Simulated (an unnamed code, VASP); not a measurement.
# One calculation of SiGe3O8, two programs

```
Si Ge O
1.0
     4.41457   -2.85290    0.00000
     4.41457    2.85290    0.00000
    -0.01582    0.00000    4.42958
Si Ge O
1 3 8
Direct
  0.00000 0.00000 0.00000
  0.50000 0.50000 0.00000
  0.50000 0.00000 0.50000
  0.00000 0.50000 0.50000
  0.84785 0.84785 0.70681
  0.35094 0.35094 0.68523
  0.64906 0.64906 0.31477
  0.15215 0.15215 0.29319
  0.33170 0.85723 0.81232
  0.85723 0.33170 0.81232
  0.66830 0.14277 0.18768
  0.14277 0.66830 0.18768
```

Alike in both runs: task single point; functional PBE; k mesh 4 × 4 × 4; occupations gaussian, width 0.1 eV; no spin polarisation.

|  | VASP | unnamed code |
| --- | --- | --- |
| version | VASP 6.6.1 | unnamed code |
| potentials or method | VASP PAW PBE potentials, release 64 (Si, Ge_d, O) | scalar-relativistic, plane waves, PAW |
| plane-wave cutoff (eV) | 520 | 420 |
| valence electrons in the cell | 94 | 94 |

|  | VASP | unnamed code | unnamed code less VASP |
| --- | --- | --- | --- |
| gap on the k mesh at the Fermi level (eV) | 1.90 | 1.91 | +0.008 |
| least direct gap on the mesh (eV) | 1.90 | 1.91 | +0.008 |
| pressure (GPa) | 0.1 | 0.0 | -0.13 |
| traceless stress, the component that is largest in VASP (GPa) | 0.29 | 0.01 | -0.277 |
| rms of the force components (eV/Å) | 0.009 | 0.002 | -0.0068 |

Atom by atom the forces differ by 0.007 eV/Å (rms over components).

How long it took:

|  | VASP | unnamed code |
| --- | --- | --- |
| wall time | not given | 2.3 s |
| run on | 1 core | 4 threads |
| processor | AMD EPYC 7R13 | AMD EPYC 7R43 (Zen 3) |
| launch command | `mpirun -np 1 vasp_std > vasp.out` | `dft run input.yaml --threads 4 --pin off --max-ram 8192MiB --backend cpu --events-out ev --progress --plain --runs-dir out` |

Each time is that of a single run on a shared host, so it is rough. A run may also have computed things that aren't shown. The unnamed code was a development build.
